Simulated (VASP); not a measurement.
# ZnSe (P4/nmm) in VASP: settings compared

The runs below take ZnSe through single point, with LDA, PBEsol, BLYP.

Program: VASP 6.6.1. These are calculated values, not measurements. Logs are shortened: lines on timing, memory, paths and dates and some standing lists are left out, and cuts for length are marked.

## Step 1: The cell of the first run

The structure is tetragonal, space group P4/nmm (No. 129). The conventional cell has a = 4.108 Å, b = 4.108 Å, c = 6.070 Å, α = 90.00°, β = 90.00°, γ = 90.00°. Zn (site symmetry -4m2) has 4 Se at 2.54 Å and 4 Zn at 2.90 Å within 3.4 Å. Se (site symmetry 4mm) has 4 Zn at 2.54 Å within 3.4 Å.

## Step 2: Single point, LDA

File INCAR:

```
SYSTEM = ZnSe
  PREC = Accurate
  ENCUT = 500
  EDIFF = 1E-6
  ISMEAR = 0
  SIGMA = 0.01
  LREAL = .False.
  LASPH = .True.
  NELM = 120
  ALGO = Normal
  ISIF = 2
  LWAVE = .False.
  LCHARG = .False.
  NBANDS = 26
  GGA_COMPAT = .False.
```

File KPOINTS:

```
Automatic mesh
0
Gamma
  4 4 3
  0 0 0
```

File POSCAR:

```
ZnSe
1.0
    4.1077020000      0.0000000000      0.0000000000
    0.0000000000      4.1077020000      0.0000000000
    0.0000000000      0.0000000000      6.0703500000
Zn Se
2 2
Direct
    0.0000000000      0.0000000000      0.0000000000
    0.5000000000      0.5000000000      0.0000000000
    0.0000000000      0.5000000000      0.2462800000
    0.5000000000      0.0000000000      0.7537200000
```

Potentials or basis: VASP PAW LDA potentials, release 64 (Zn, Se).

The run is started by

```sh
$ cat potpaw_LDA.64/Zn/POTCAR potpaw_LDA.64/Se/POTCAR > POTCAR
$ mpirun -np 1 vasp_std > vasp.out
```

OUTCAR:

```text
SYSTEM = ZnSe
   PREC = Accurate
   ENCUT = 500
   EDIFF = 1E-6
   ISMEAR = 0
   LREAL = .False.
   LASPH = .True.
   NELM = 120
   ISIF = 2

 ion  position               nearest neighbor table
   1  0.000  0.000  0.000-   3 2.54   4 2.54   3 2.54   4 2.54   2 2.90   2 2.90   2 2.90   2 2.90

   2  0.500  0.500  0.000-   3 2.54   4 2.54   4 2.54   3 2.54   1 2.90   1 2.90   1 2.90   1 2.90

   3  0.000  0.500  0.246-   1 2.54   2 2.54   1 2.54   2 2.54
   4  0.500  0.000  0.754-   1 2.54   2 2.54   2 2.54   1 2.54

  LATTYP: Found a simple tetragonal cell.
 ALAT       =     4.1077020000
 C/A-ratio  =     1.4777970749

  Lattice vectors:

 A1 = (   4.1077020000,   0.0000000000,   0.0000000000)
 A2 = (   0.0000000000,   4.1077020000,   0.0000000000)
 A3 = (   0.0000000000,   0.0000000000,   6.0703500000)

Analysis of symmetry for initial positions (statically):
=====================================================================
 Subroutine PRICEL returns:
 Original cell was already a primitive cell.

 Routine SETGRP: Setting up the symmetry group for a
 simple tetragonal supercell.

 Subroutine GETGRP returns: Found 16 space group operations
 (whereof  8 operations were pure point group operations)
 out of a pool of 16 trial point group operations.

The static configuration has the point symmetry D_2d.
 The point group associated with its full space group is D_4h.

Analysis of symmetry for dynamics (positions and initial velocities):
=====================================================================
 Subroutine PRICEL returns:
 Original cell was already a primitive cell.

 Routine SETGRP: Setting up the symmetry group for a
 simple tetragonal supercell.

 Subroutine GETGRP returns: Found 16 space group operations
 (whereof  8 operations were pure point group operations)
 out of a pool of 16 trial point group operations.

The dynamic configuration has the point symmetry D_2d.
 The point group associated with its full space group is D_4h.

 Subroutine INISYM returns: Found 16 space group operations
 (whereof  8 operations are pure point group operations),
 and found     1 'primitive' translations

----------------------------------------------------------------------------------------

                                     Primitive cell

  volume of cell :     102.4263

  direct lattice vectors                    reciprocal lattice vectors
     4.107702000  0.000000000  0.000000000     0.243445118  0.000000000  0.000000000
     0.000000000  4.107702000  0.000000000     0.000000000  0.243445118  0.000000000
     0.000000000  0.000000000  6.070350000     0.000000000  0.000000000  0.164735147

  length of vectors
     4.107702000  4.107702000  6.070350000     0.243445118  0.243445118  0.164735147

  position of ions in fractional coordinates (direct lattice)
     0.000000000  0.000000000  0.000000000
     0.500000000  0.500000000  0.000000000
     0.000000000  0.500000000  0.246280000
     0.500000000  0.000000000  0.753720000

  ion indices of the primitive-cell ions
   primitive index   ion index
                 1           1
                 2           2
                 3           3
                 4           4

----------------------------------------------------------------------------------------

 KPOINTS: Automatic mesh

Automatic generation of k-mesh.
 Grid dimensions read from file:
 generate k-points for:    4    4    3

 Generating k-lattice:

  Cartesian coordinates                     Fractional coordinates (reciprocal lattice)
     0.060861280  0.000000000  0.000000000     0.250000000  0.000000000  0.000000000
     0.000000000  0.060861280  0.000000000     0.000000000  0.250000000  0.000000000
     0.000000000  0.000000000  0.054911716     0.000000000  0.000000000  0.333333333

  Length of vectors
     0.060861280  0.060861280  0.054911716

  Shift w.r.t. Gamma in fractional coordinates (k-lattice)
     0.000000000  0.000000000  0.000000000

 Subroutine IBZKPT returns following result:
 ===========================================

 Found     12 irreducible k-points:

 Following reciprocal coordinates:
            Coordinates               Weight
  0.000000  0.000000  0.000000      1.000000
  0.250000  0.000000  0.000000      4.000000
  0.500000  0.000000  0.000000      2.000000
  0.250000  0.250000  0.000000      4.000000
  0.500000  0.250000  0.000000      4.000000
  0.500000  0.500000  0.000000      1.000000
  0.000000  0.000000  0.333333      2.000000
  0.250000  0.000000  0.333333      8.000000
  0.500000  0.000000  0.333333      4.000000
  0.250000  0.250000  0.333333      8.000000
  0.500000  0.250000  0.333333      8.000000
  0.500000  0.500000  0.333333      2.000000
   k-points           NKPTS =     12   k-points in BZ     NKDIM =     12   number of bands    NBANDS=     26
   number of dos      NEDOS =    301   number of ions     NIONS =      4
   total plane-waves  NPLWV =  43200
   dimension x,y,z NGX =    30 NGY =   30 NGZ =   48
   dimension x,y,z NGXF=    60 NGYF=   60 NGZF=   96
   ions per type =               2   2
   NGX,Y,Z   is equivalent  to a cutoff of  12.14, 12.14, 13.15 a.u.
   NGXF,Y,Z  is equivalent  to a cutoff of  24.28, 24.28, 26.29 a.u.
 SYSTEM =  ZnSe
   PREC   = accura    normal or accurate (medium, high low for compatibility)
   ISTART =      0    job   : 0-new  1-cont  2-samecut
   ICHARG =      2    charge: 1-file 2-atom 10-const
   ISPIN  =      1    spin polarized calculation?
   LNONCOLLINEAR =      F non collinear calculations
   LSORBIT =      F    spin-orbit coupling
   LASPH  =      T    aspherical Exc in radial PAW
   ENCUT  =  500.0 eV  36.75 Ry    6.06 a.u.   7.49  7.49 11.07*2*pi/ulx,y,z
   NELM   =    120;   NELMIN=  2; NELMDL= -5     # of ELM steps
   EDIFF  = 0.1E-05   stopping-criterion for ELM
   LREAL  =      F    real-space projection
   EDIFFG = 0.1E-04   stopping-criterion for IOM
   NSW    =      0    number of steps for IOM
   IBRION =     -1    ionic relax: 0-MD 1-quasi-New 2-CG
   NFREE  =      0    steps in history (QN), initial steepest desc. (CG)
   ISIF   =      2    stress and relaxation
   ISYM   =      2    0-nonsym 1-usesym 2-fastsym
   POTIM  = 0.5000    time-step for ionic-motion
   TEBEG  =    0.0;   TEEND  =   0.0 temperature during run
   PSTRESS=    0.0 pullay stress
   NELECT =      36.0000    total number of electrons
   NUPDOWN=      -1.0000    fix difference up-down
   EMIN   =  10.00;   EMAX   =-10.00  energy-range for DOS
   EFERMI =   0.00;   METHOD = LEGACY
   ISMEAR =     0;   SIGMA  =   0.01  broadening in eV -4-tet -1-fermi 0-gaus
   EFERMI_NEDOS =   21; number of points for ismear=-14 and -15
   IALGO  =     38    algorithm
   IMIX   =      4    mixing-type and parameters
     AMIX     =   0.40;   BMIX     =  1.00
     AMIX_MAG =   1.60;   BMIX_MAG =  1.00
  volume/ion in A,a.u.               =      25.61       172.80
  Fermi-wavevector in a.u.,A,eV,Ry     =   1.155328  2.183253 18.160809  1.334782
  Thomas-Fermi vector in A             =   2.291957
   LORBIT       =      0    0 simple, 1 ext, 2 COOP (PROOUT), +10 PAW based schemes
   GGA     = CA    functional components
   LHFCALC =     F    Hartree Fock is set to
   AEXX    =    0.0000 exact exchange contribution
   IVDW    =     0    specifies the selected vdW correction
   LEPSILON=     F    determine dielectric tensor
   LRPA    =     F    only Hartree local field effects (RPA)
 non-spin polarized calculation
 Gauss-broadening in eV      SIGMA  =   0.01
  energy-cutoff  :      500.00
  volume of cell :      102.43
 maximum number of plane-waves:      2614
 NGX is ok and might be reduce to    30

 number of electron      35.9999972 magnetization

 Free energy of the ion-electron system (eV)
  ---------------------------------------------------
  ext. energy  EPLUGINS =         0.00000000
  ---------------------------------------------------
  free energy    TOTEN  =       -13.79046139 eV

  energy without entropy =      -13.79046139  energy(sigma->0) =      -13.79046139

 E-fermi :   0.6243     XC(G=0):  -9.0608

 val. band max:        0.5319063098   @ k =   0.0000   0.0000   0.0000
 cond. band min:       2.2524510072   @ k =   0.0000   0.0000   0.0000
 fundamental gap:      1.7205446974
 Fermi energy:         0.6242730203

 k-point     1 :       0.0000    0.0000    0.0000
  band No.  band energies     occupation
      1     -12.3794      2.00000
      2     -11.4556      2.00000
      3      -6.3251      2.00000
      4      -6.3054      2.00000
      5      -6.2316      2.00000
      6      -6.2316      2.00000
[... 18 lines left out ...]
     25      10.1805      0.00000
     26      10.9196      0.00000

 k-point     2 :       0.2500    0.0000    0.0000
  band No.  band energies     occupation
      1     -12.1431      2.00000
      2     -11.4649      2.00000
      3      -6.2728      2.00000
      4      -6.1997      2.00000
      5      -6.1532      2.00000
      6      -6.1382      2.00000
[... 18 lines left out ...]
     25       8.3724      0.00000
     26       8.3805      0.00000

 k-point     3 :       0.5000    0.0000    0.0000
  band No.  band energies     occupation
      1     -11.6837      2.00000
      2     -11.6837      2.00000
      3      -6.0968      2.00000
      4      -6.0968      2.00000
      5      -6.0047      2.00000
      6      -6.0047      2.00000
[... 18 lines left out ...]
     25       7.6945      0.00000
     26       7.6945      0.00000

 k-point     4 :       0.2500    0.2500    0.0000
  band No.  band energies     occupation
      1     -11.9348      2.00000
      2     -11.4369      2.00000
      3      -6.3738      2.00000
      4      -6.1227      2.00000
      5      -6.1042      2.00000
      6      -6.0414      2.00000
[... 18 lines left out ...]
     25       8.0680      0.00000
     26       9.2198      0.00000
[... 148 lines left out ...]
      1     -11.8793      2.00000
      2     -11.4946      2.00000
      3      -6.3777      2.00000
      4      -6.1143      2.00000
      5      -6.0969      2.00000
      6      -6.0455      2.00000
[... 18 lines left out ...]
     25       8.0108      0.00000
     26       9.0400      0.00000

 k-point    11 :       0.5000    0.2500    0.3333
  band No.  band energies     occupation
      1     -11.5555      2.00000
      2     -11.5555      2.00000
      3      -6.2538      2.00000
      4      -6.2538      2.00000
      5      -6.0021      2.00000
      6      -6.0021      2.00000
[... 18 lines left out ...]
     25       8.6770      0.00000
     26       8.6770      0.00000

 k-point    12 :       0.5000    0.5000    0.3333
  band No.  band energies     occupation
      1     -11.4246      2.00000
      2     -11.4246      2.00000
      3      -6.3674      2.00000
      4      -6.3674      2.00000
      5      -5.9598      2.00000
      6      -5.9598      2.00000
[... 18 lines left out ...]
     25       9.1013      0.00000
     26       9.1013      0.00000

------------------------ aborting loop because EDIFF is reached ----------------------------------------

  FORCE on cell =-STRESS in cart. coord.  units (eV):
  Direction    XX          YY          ZZ          XY          YZ          ZX
  --------------------------------------------------------------------------------------
  -------------------------------------------------------------------------------------
  Total       -2.8816936     -2.8816936     -2.5735644      0.0000000      0.0000000      0.0000000
  in kB      -45.0761476    -45.0761476    -40.2563163      0.0000000      0.0000000      0.0000000
  external PRESSURE =     -43.4695372 kB  Pullay stress =       0.0000000 kB

 VOLUME and BASIS-vectors are now :
 -----------------------------------------------------------------------------
  energy-cutoff  :      500.00
  volume of cell :      102.43
      direct lattice vectors                 reciprocal lattice vectors
     4.107702000  0.000000000  0.000000000     0.243445118  0.000000000  0.000000000
     0.000000000  4.107702000  0.000000000     0.000000000  0.243445118  0.000000000
     0.000000000  0.000000000  6.070350000     0.000000000  0.000000000  0.164735147

 POSITION                                       TOTAL-FORCE (eV/Angst)
 -----------------------------------------------------------------------------------
      0.00000      0.00000      0.00000        -0.000000      0.000000      0.000000
      2.05385      2.05385      0.00000         0.000000     -0.000000      0.000000
      0.00000      2.05385      1.49501        -0.000000      0.000000     -0.585397
      2.05385      0.00000      4.57534        -0.000000     -0.000000      0.585397
 -----------------------------------------------------------------------------------
    total drift:                                0.000000      0.000000     -0.000000

  FREE ENERGIE OF THE ION-ELECTRON SYSTEM (eV)
  ---------------------------------------------------
  free  energy   TOTEN  =       -13.7904613856 eV

  energy  without entropy=      -13.7904613856  energy(sigma->0) =      -13.79046139
```

Run time: 21 s. Hardware: 1 thread of AMD EPYC 7R13 (Zen 3), shared host; peak memory 0.14 GiB.

Results:

```
Free energy            : -13.7905 eV
Pressure               : -4.3 GPa
Largest force          : 0.585 eV/Å
Band gap on the k mesh : 1.72 eV
```

Forces on the atoms (eV/Å):
```
Zn   0.000  0.000  0.000
Zn   0.000  0.000  0.000
Se   0.000  0.000 -0.585
Se   0.000  0.000  0.585
```

Levels at points of the mesh, in eV from the valence-band top:
| k point | band 14 | band 15 | band 16 | band 17 | band 18 | band 19 | band 20 | band 21 | band 22 | band 23 |
| --- | --- | --- | --- | --- | --- | --- | --- | --- | --- | --- |
| (0.00, 0.00, 0.00) | -2.14 | -2.14 | -0.01 | 0.00 | 0.00 | 1.72 | 1.76 | 2.87 | 5.65 | 5.79 |
| (0.50, 0.00, 0.00) | -4.49 | -1.55 | -1.55 | -0.77 | -0.77 | 3.33 | 3.33 | 5.82 | 5.82 | 6.50 |
| (0.50, 0.50, 0.00) | -4.28 | -2.17 | -2.17 | -2.03 | -2.03 | 3.28 | 3.28 | 3.46 | 3.46 | 10.13 |

Caveat: the cell stands under tension.

(Continued in part 2 of 2.)
